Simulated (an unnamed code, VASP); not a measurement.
**Two plane-wave programs on K**

```
K
1.0
     4.63261    0.18782    0.03876
    -0.26399    6.93245    0.03954
    -1.66598   -3.59557    6.84914
K
3
Direct
  0.48545 0.25514 0.46490
  0.82359 0.58886 0.13159
  0.15286 0.92175 0.79801
```

Alike in both runs: functional PBE; k mesh 12 × 8 × 8; occupations gaussian, width 0.1 eV; no spin polarisation.

The unnamed code relaxed the structure, and its values are those at the end. VASP's run is a single point on that final structure, the one shown.

```csv
,VASP,unnamed code
version,VASP 6.6.1,unnamed code
potentials or method,"VASP PAW PBE potentials, release 64 (K_sv), cutoff 520 eV","scalar-relativistic, plane waves, PAW"
valence electrons in the cell,27,27
```

|  | VASP | unnamed code | unnamed code less VASP |
| --- | --- | --- | --- |
| gap on the k mesh at the Fermi level (eV) | none | none | - |
| pressure (GPa) | 0.0 | 0.0 | +0.01 |

A gap of «none» marks a metal or a gap that the smearing closes.
